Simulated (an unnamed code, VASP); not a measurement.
## LiCl in VASP and in the unnamed code

Contents of INCAR:

```
PREC = Accurate ; ENCUT = 600
EDIFF = 1E-7 ; ISMEAR = 0
SIGMA = 0.1 ; LREAL = False
LASPH = True ; NELM = 100
ALGO = Normal ; ISIF = 3
LWAVE = False ; LCHARG = False
GGA = PE ; IBRION = 2
NSW = 90 ; EDIFFG = -0.04
```

KPOINTS

```
regular mesh
0
Gamma
  6 6 6
```

The input POSCAR:

```
LiCl
1.0
    0.0000000000      2.4796039400      2.4796039400
    2.4796039400      0.0000000000      2.4796039400
    2.4796039400      2.4796039400      0.0000000000
Li Cl
1 1
Direct
    0.2500000000      0.2500000000      0.2500000000
    0.5000000000      0.5000000000      0.5000000000
```

Input for the unnamed code:

```yaml
crystal:
  lattice:
    - [0.0, 2.47960394, 2.47960394]
    - [2.47960394, 0.0, 2.47960394]
    - [2.47960394, 2.47960394, 0.0]
  atoms:
    - { symbol: Li, position: [0.25, 0.25, 0.25] }
    - { symbol: Cl, position: [0.5, 0.5, 0.5] }
basis:
  ecutwfc: 420
kpoints:
  mp_grid: { grid: [6, 6, 6] }
hamiltonian:
  xc: pbe
scf:
  occupations: { method: gaussian, width: 0.1 }
  lower_state_search: "off"
output:
  forces: true
  stress: true
  eigenvalues: true
relax:
  adjacent_minimum: "off"
  f_tol: 0.04
  max_steps: 70
  cell: { stress_tol: 0.4 }
```

Alike in both runs: task relaxation of cell and atoms; functional PBE; k mesh 6 × 6 × 6; occupations gaussian, width 0.1 eV; no spin polarisation.

|  | VASP | unnamed code |
| --- | --- | --- |
| version | VASP 6.6.1 | unnamed code |
| potentials or method | VASP PAW PBE potentials, release 64 (Li_sv, Cl), cutoff 600 eV | scalar-relativistic, plane waves, PAW |
| valence electrons in the cell | 10 | 10 |

VASP gave:

```
gap on the k mesh at the Fermi level, each at its own relaxed structure (eV) : 6.00
relaxed volume (Å³/atom)                                                     : 20.76
relaxed cell length with the largest relative difference (Å)                 : 3.887
```

Question: What did the unnamed code give for the same quantities?

Answer: gap on the k mesh at the Fermi level, each at its own relaxed structure (eV): 5.99; relaxed volume (Å³/atom): 20.74; relaxed cell length with the largest relative difference (Å): 3.886.

Noted on VASP's run: the cutoff is short for stress, so the pressure is rough; the volume moved by over 15 %.

How long it took:

- unnamed code: 3.8 s of wall time on 1 thread of an Arm Neoverse V1, started by `dft run input.yaml --threads 1 --pin off --max-ram 2048MiB --backend cpu --events-out ev --progress --plain --runs-dir out`.

Each time is that of a single run on a shared host, so it is rough. The unnamed code's time covers its whole relaxation, of 5 steps. The unnamed code was a development build. These times show the scale of the cost.
